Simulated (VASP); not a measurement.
# EuS (Fm-3m) in VASP: notebook, part 2 of 2

VASP 6.6.1. Earlier steps stand in the parts before.

## 3. Single point, PBE+U, collinear spin, ferromagnetic start

File INCAR:

```
SYSTEM = EuS
  PREC = Accurate
  ENCUT = 600
  EDIFF = 1E-6
  ISMEAR = -1
  SIGMA = 0.15
  LREAL = .False.
  LASPH = .True.
  NELM = 200
  ALGO = Normal
  ISIF = 2
  LWAVE = .False.
  LCHARG = .False.
  ISPIN = 2
  MAGMOM = 7 0
  LORBIT = 11
  LMAXMIX = 6
  LDAU = .True.
  LDAUTYPE = 2
  LDAUL = 3 -1
  LDAUU = 4 0
  LDAUJ = 0 0
  LDAUPRINT = 1
  GGA = PE
  NBANDS = 22
  GGA_COMPAT = .False.
```

File KPOINTS:

```
Automatic mesh
0
Gamma
  7 7 7
  0 0 0
```

File POSCAR:

```
EuS
1.0
    0.0000000000      2.9785000000      2.9785000000
    2.9785000000      0.0000000000      2.9785000000
    2.9785000000      2.9785000000      0.0000000000
Eu S
1 1
Direct
    0.0000000000      0.0000000000      0.0000000000
    0.5000000000      0.5000000000      0.5000000000
```

Potentials or basis: VASP PAW PBE potentials, release 64 (Eu, S).

The run is started by

```
> cat potpaw_PBE.64/Eu/POTCAR potpaw_PBE.64/S/POTCAR > POTCAR
> mpirun -np 1 vasp_std > vasp.out
```

OUTCAR:

```text
SYSTEM = EuS
   PREC = Accurate
   ENCUT = 600
   EDIFF = 1E-6
   ISMEAR = -1
   LREAL = .False.
   LASPH = .True.
   NELM = 200
   ISIF = 2
   ISPIN = 2
   LORBIT = 11
   GGA = PE

 ion  position               nearest neighbor table
   1  0.000  0.000  0.000-   2 2.98   2 2.98   2 2.98   2 2.98   2 2.98   2 2.98
   2  0.500  0.500  0.500-   1 2.98   1 2.98   1 2.98   1 2.98   1 2.98   1 2.98

  LATTYP: Found a face centered cubic cell.
 ALAT       =     5.9570000000

  Lattice vectors:

 A1 = (   0.0000000000,   2.9785000000,   2.9785000000)
 A2 = (   2.9785000000,   0.0000000000,   2.9785000000)
 A3 = (   2.9785000000,   2.9785000000,   0.0000000000)

Analysis of symmetry for initial positions (statically):
=====================================================================
 Subroutine PRICEL returns:
 Original cell was already a primitive cell.

 Routine SETGRP: Setting up the symmetry group for a
 face centered cubic supercell.

 Subroutine GETGRP returns: Found 48 space group operations
 (whereof 48 operations were pure point group operations)
 out of a pool of 48 trial point group operations.

The static configuration has the point symmetry O_h .

Analysis of symmetry for dynamics (positions and initial velocities):
=====================================================================
 Subroutine PRICEL returns:
 Original cell was already a primitive cell.

 Routine SETGRP: Setting up the symmetry group for a
 face centered cubic supercell.

 Subroutine GETGRP returns: Found 48 space group operations
 (whereof 48 operations were pure point group operations)
 out of a pool of 48 trial point group operations.

The dynamic configuration has the point symmetry O_h .

Analysis of structural, dynamic, and magnetic symmetry:
=====================================================================
 Subroutine PRICEL returns:
 Original cell was already a primitive cell.

 Routine SETGRP: Setting up the symmetry group for a
 face centered cubic supercell.

 Subroutine GETGRP returns: Found 48 space group operations
[... 168 lines left out ...]
  o =  0.0008  v =  0.0000  0.0000  0.0000  0.0000  0.0000  0.0000  0.0000  0.0032  0.0000 -0.0042  0.0000  0.7906 -0.0022  0.6124      0.0000  0.0000  0.0000  0.0000  0.0000  0.0000  0.0000  0.0000  0.0000  0.0000  0.0000  0.0000  0.0000  0.0000
  o =  0.0008  v =  0.0000  0.0000  0.0000  0.0000  0.0000  0.0000  0.0000  0.0024 -0.0000 -0.0031  0.0000  0.0017  1.0000  0.0014      0.0000  0.0000  0.0000  0.0000  0.0000  0.0000  0.0000  0.0000  0.0000  0.0000  0.0000  0.0000  0.0000  0.0000
  o =  0.0029  v =  0.0000  0.0000  0.0000  0.0000  0.0000  0.0000  0.0000  0.0011 -0.0000  0.0008  1.0000 -0.0004 -0.0000  0.0006      0.0000  0.0000  0.0000  0.0000  0.0000  0.0000  0.0000  0.0000  0.0000  0.0000  0.0000  0.0000  0.0000  0.0000
  o =  0.0029  v =  0.0000  0.0000  0.0000  0.0000  0.0000  0.0000  0.0000 -0.7905 -0.0000 -0.6123  0.0013 -0.0088  0.0000  0.0113      0.0000  0.0000  0.0000  0.0000  0.0000  0.0000  0.0000  0.0000  0.0000  0.0000  0.0000  0.0000  0.0000  0.0000
  o =  0.0029  v =  0.0000  0.0000  0.0000  0.0000  0.0000  0.0000  0.0000  0.0113  0.0000  0.0088 -0.0007 -0.6123 -0.0000  0.7905      0.0000  0.0000  0.0000  0.0000  0.0000  0.0000  0.0000  0.0000  0.0000  0.0000  0.0000  0.0000  0.0000  0.0000
  o =  0.9638  v = -0.0001 -0.0000 -0.0001  0.9780  0.1277 -0.0000 -0.1648  0.0000  0.0000  0.0000  0.0000  0.0000  0.0000  0.0000      0.0000  0.0000  0.0000  0.0000  0.0000  0.0000  0.0000  0.0000  0.0000  0.0000  0.0000  0.0000  0.0000  0.0000
  o =  0.9638  v =  0.7905 -0.0000  0.6123 -0.0026  0.0077 -0.0000 -0.0099  0.0000  0.0000  0.0000  0.0000  0.0000  0.0000  0.0000      0.0000  0.0000  0.0000  0.0000  0.0000  0.0000  0.0000  0.0000  0.0000  0.0000  0.0000  0.0000  0.0000  0.0000
  o =  0.9638  v = -0.0101  0.0000 -0.0078 -0.2084  0.5989 -0.0000 -0.7731  0.0000  0.0000  0.0000  0.0000  0.0000  0.0000  0.0000      0.0000  0.0000  0.0000  0.0000  0.0000  0.0000  0.0000  0.0000  0.0000  0.0000  0.0000  0.0000  0.0000  0.0000
  o =  0.9692  v =  0.0000  1.0000 -0.0000  0.0000  0.0000 -0.0000  0.0000  0.0000  0.0000  0.0000  0.0000  0.0000  0.0000  0.0000      0.0000  0.0000  0.0000  0.0000  0.0000  0.0000  0.0000  0.0000  0.0000  0.0000  0.0000  0.0000  0.0000  0.0000
  o =  0.9698  v = -0.0007 -0.0000  0.0009 -0.0000 -0.0327 -0.9991 -0.0253  0.0000  0.0000  0.0000  0.0000  0.0000  0.0000  0.0000      0.0000  0.0000  0.0000  0.0000  0.0000  0.0000  0.0000  0.0000  0.0000  0.0000  0.0000  0.0000  0.0000  0.0000
  o =  0.9698  v =  0.6124 -0.0000 -0.7906 -0.0000  0.0016 -0.0013  0.0012  0.0000  0.0000  0.0000  0.0000  0.0000  0.0000  0.0000      0.0000  0.0000  0.0000  0.0000  0.0000  0.0000  0.0000  0.0000  0.0000  0.0000  0.0000  0.0000  0.0000  0.0000
  o =  0.9698  v =  0.0013  0.0000 -0.0016  0.0000 -0.7899  0.0414 -0.6118  0.0000  0.0000  0.0000  0.0000  0.0000  0.0000  0.0000      0.0000  0.0000  0.0000  0.0000  0.0000  0.0000  0.0000  0.0000  0.0000  0.0000  0.0000  0.0000  0.0000  0.0000

 number of electron      22.9999997 magnetization       6.9922837

 Free energy of the ion-electron system (eV)
  ---------------------------------------------------
  ext. energy  EPLUGINS =         0.00000000
  ---------------------------------------------------
  free energy    TOTEN  =       -19.35279937 eV

  energy without entropy =      -19.31631573  energy(sigma->0) =      -19.33455755

 E-fermi :   3.9996     XC(G=0):  -9.5822

 val. band max:        3.6719787250   @ k =   0.4286   0.4286   0.0000
 cond. band min:       4.2249117152   @ k =   0.2857   0.2857   0.0000
 fundamental gap:      0.5529329902
 Fermi energy:         3.9995518004

 spin component 1

 k-point     1 :       0.0000    0.0000    0.0000
  band No.  band energies     occupation
      1     -36.6534      1.00000
      2     -15.4822      1.00000
      3     -15.4822      1.00000
      4     -15.4822      1.00000
      5      -9.1674      1.00000
      6       1.3857      1.00000
[... 489 lines left out ...]
     21      11.0309      0.00000
     22      12.3599      0.00000
 Fermi energy:         3.9995518004

 spin component 2

 k-point     1 :       0.0000    0.0000    0.0000
  band No.  band energies     occupation
      1     -33.5319      1.00000
      2     -13.2122      1.00000
      3     -13.2122      1.00000
      4     -13.2122      1.00000
      5      -9.1731      1.00000
      6       1.7184      1.00000
[... 489 lines left out ...]
     21      12.0637      0.00000
     22      13.4504      0.00000

------------------------ aborting loop because EDIFF is reached ----------------------------------------

  FORCE on cell =-STRESS in cart. coord.  units (eV):
  Direction    XX          YY          ZZ          XY          YZ          ZX
  --------------------------------------------------------------------------------------
  -------------------------------------------------------------------------------------
  Total       -0.0376517     -0.0376517     -0.0376517     -0.0000000      0.0000000      0.0000000
  in kB       -1.1414908     -1.1414908     -1.1414908     -0.0000000      0.0000000      0.0000000
  external PRESSURE =      -1.1414908 kB  Pullay stress =       0.0000000 kB

 VOLUME and BASIS-vectors are now :
 -----------------------------------------------------------------------------
  energy-cutoff  :      600.00
  volume of cell :       52.85
      direct lattice vectors                 reciprocal lattice vectors
     0.000000000  2.978500000  2.978500000    -0.167869733  0.167869733  0.167869733
     2.978500000  0.000000000  2.978500000     0.167869733 -0.167869733  0.167869733
     2.978500000  2.978500000  0.000000000     0.167869733  0.167869733 -0.167869733

 POSITION                                       TOTAL-FORCE (eV/Angst)
 -----------------------------------------------------------------------------------
      0.00000      0.00000      0.00000        -0.000000     -0.000000      0.000000
      2.97850      2.97850      2.97850         0.000000      0.000000     -0.000000
 -----------------------------------------------------------------------------------
    total drift:                                0.000000      0.000000      0.000000

  FREE ENERGIE OF THE ION-ELECTRON SYSTEM (eV)
  ---------------------------------------------------
  free  energy   TOTEN  =       -19.3527993707 eV

  energy  without entropy=      -19.3163157336  energy(sigma->0) =      -19.33455755

 total charge

# of ion       s       p       d       f       tot
--------------------------------------------------
    1        2.029   5.779   0.263   6.773  14.844
    2        1.316   2.444   0.000   0.000   3.761
--------------------------------------------------
tot          3.345   8.223   0.263   6.773  18.604

 magnetization (x)

# of ion       s       p       d       f       tot
--------------------------------------------------
    1       -0.015  -0.116   0.059   6.752   6.679
    2       -0.006  -0.060   0.000   0.000  -0.066
--------------------------------------------------
tot         -0.022  -0.176   0.059   6.752   6.613
```

OSZICAR:

```text
N       E                     dE             d eps       ncg     rms          rms(c)
DAV:   1     0.154415232807E+03    0.15442E+03   -0.94654E+03  2458   0.484E+03
DAV:   2     0.999810162432E+01   -0.14442E+03   -0.12613E+03  2392   0.408E+02
DAV:   3    -0.121185899412E+02   -0.22117E+02   -0.21709E+02  2600   0.115E+02
DAV:   4    -0.145556057206E+02   -0.24370E+01   -0.24232E+01  3376   0.252E+01
DAV:   5    -0.146629770117E+02   -0.10737E+00   -0.10725E+00  2946   0.713E+00    0.308E+01
DAV:   6    -0.195688730153E+02   -0.49059E+01   -0.33456E+00  2764   0.327E+01    0.188E+01
DAV:   7    -0.193349722088E+02    0.23390E+00   -0.34380E+00  2826   0.570E+01    0.107E+01
DAV:   8    -0.193289145439E+02    0.60577E-02   -0.52163E-01  2740   0.132E+01    0.657E+00
DAV:   9    -0.193447121139E+02   -0.15798E-01   -0.14519E-01  3186   0.587E+00    0.801E+00
DAV:  10    -0.193498899304E+02   -0.51778E-02   -0.87685E-03  3118   0.510E-01    0.571E+00
DAV:  11    -0.193515345534E+02   -0.16446E-02   -0.61935E-03  2664   0.143E+00    0.303E+00
DAV:  12    -0.193526960366E+02   -0.11615E-02   -0.35749E-03  2940   0.912E-01    0.465E-01
DAV:  13    -0.193527403057E+02   -0.44269E-04   -0.18572E-04  3188   0.112E-01    0.272E-01
DAV:  14    -0.193527748840E+02   -0.34578E-04   -0.34804E-05  2766   0.562E-02    0.972E-02
DAV:  15    -0.193527927705E+02   -0.17887E-04   -0.14463E-05  2856   0.304E-02    0.468E-02
DAV:  16    -0.193527988736E+02   -0.61031E-05   -0.64555E-06  2496   0.209E-02    0.130E-02
DAV:  17    -0.193527993707E+02   -0.49713E-06   -0.37917E-07  1740   0.692E-03
   1 F= -.19352799E+02 E0= -.19334558E+02  d E =-.364836E-01  mag=     6.9923
```

Run time: 3.5 min. Hardware: 1 thread of Intel Xeon 8259CL, shared host; peak memory 0.27 GiB.

Results:

```yaml
Free_energy: -19.3528 eV
Pressure: -0.1 GPa
Net_moment: 6.99 μB per cell
Site_moments: Eu +6.68; S -0.07 μB
Valence_electrons_inside_the_program's_atomic_spheres: Eu 14.84; S 3.76
```

Levels at points of the mesh, in eV from the Fermi level:
Spin up:
```
           k point  band 12  band 13  band 14  band 15  band 16  band 17  band 18  band 19
(0.00, 0.00, 0.00)    -0.83    -0.36    -0.36    -0.36     1.21     1.52     1.52     1.52
```
Spin down:
```tsv
k point	band 4	band 5	band 6	band 7	band 8	band 9	band 10	band 11	band 12	band 13
(0.00, 0.00, 0.00)	-17.21	-13.17	-2.28	-2.28	-2.28	1.72	2.20	2.20	2.20	3.14
```

Eigenvalues of the final occupation matrices:
```tsv
site	spin	trace	eigenvalues
site 1 f	1	6.77	0.96 0.96 0.96 0.97 0.97 0.97 0.97
site 1 f	2	0.01	0.00 0.00 0.00 0.00 0.00 0.00 0.00
```

Caveat: spin-orbit coupling is left out, which moves the levels of the heavy elements; a cell with one magnetic atom can't hold antiferromagnetic order, which such compounds often take. The state reached can hang on the start; a lower one may exist.

## 4. Single point, PBE+U, collinear spin, ferromagnetic start

File INCAR:

```
PREC     = Accurate       # precision mode
ENCUT    = 600            # plane-wave cutoff, eV
EDIFF    = 1E-6           # SCF threshold, eV
ISMEAR   = -1             # smearing method
SIGMA    = 0.15           # smearing width, eV
LREAL    = F              # projectors in reciprocal space
LASPH    = T              # aspherical terms in the spheres
NELM     = 200            # most SCF steps
ALGO     = Normal         # electronic algorithm
ISIF     = 2              # what is computed and relaxed
LWAVE    = F              # write WAVECAR
LCHARG   = F              # write CHGCAR
ISPIN    = 2              # spin polarisation
MAGMOM   = 7 0            # initial moments
LORBIT   = 11             # projections on sites
LMAXMIX  = 6              # l up to which the mixer works
LDAU     = T              # DFT+U
LDAUTYPE = 2            
LDAUL    = 3 -1           # shell
LDAUU    = 6 0            # U, eV
LDAUJ    = 0 0          
LDAUPRINT= 1            
GGA      = PE             # functional
NBANDS   = 22             # bands
GGA_COMPAT= F
```

File KPOINTS:

```
regular mesh
0
Gamma
  7 7 7
```

POSCAR is that of step 3.

The run is started by

```
> cat potpaw_PBE.64/Eu/POTCAR potpaw_PBE.64/S/POTCAR > POTCAR
> mpirun -np 1 vasp_std > vasp.out
```

It took 3.6 min on 1 thread of Intel Xeon 8259CL, shared host; peak memory 0.27 GiB.

The run converged. Its results:

- Free energy: -19.1450 eV
- Pressure: 0.9 GPa
- Band gap on the k mesh: 0.51 eV (least direct gap 0.79 eV)
- Net moment: 7.00 μB per cell
- Site moments: Eu +6.72; S -0.06 μB
- Valence electrons inside the program's atomic spheres: Eu 14.89; S 3.77

Levels at points of the mesh, in eV from the valence-band top:
Spin up:
```tsv
k point	band 12	band 13	band 14	band 15	band 16	band 17	band 18	band 19
(0.00, 0.00, 0.00)	-0.58	0.00	0.00	0.00	2.06	2.37	2.37	2.37
```
Spin down:
```
           k point  band 6  band 7  band 8  band 9  band 10  band 11
(0.00, 0.00, 0.00)   -1.47   -1.47   -1.47    2.51     3.02     3.02
```

Eigenvalues of the final occupation matrices:
```csv
site,spin,trace,eigenvalues
site 1 f,1,6.82,0.97 0.97 0.97 0.98 0.98 0.98 0.98
site 1 f,2,0.01,0.00 0.00 0.00 0.00 0.00 0.00 0.00
```

Caveat: spin-orbit coupling is left out, which moves the levels of the heavy elements; an odd mesh through Γ misses points on the zone boundary, where band edges can lie; a cell with one magnetic atom can't hold antiferromagnetic order, which such compounds often take.

## 5. Overview

```csv
U,gap on the mesh (eV),pressure (GPa),moment (μB)
Eu f U = 2.0 eV,none,-1.5,6.97
Eu f U = 4.0 eV,-,-0.1,6.99
Eu f U = 6.0 eV,0.51,0.9,7.00
```

Alike in all rows: task single point; level PBE+U; potentials or basis VASP PAW PBE potentials, release 64 (Eu, S); spin collinear, ferromagnetic start; cell as given; k mesh 7 × 7 × 7; cutoff (eV) 600; smearing fermi-dirac 0.15 eV.

Caveats: spin-orbit coupling is left out, which moves the levels of the heavy elements; a cell with one magnetic atom can't hold antiferromagnetic order, which such compounds often take; an odd mesh through Γ misses points on the zone boundary, where band edges can lie (at least some runs).

Absolute energies hang on the potentials; compare differences alone.
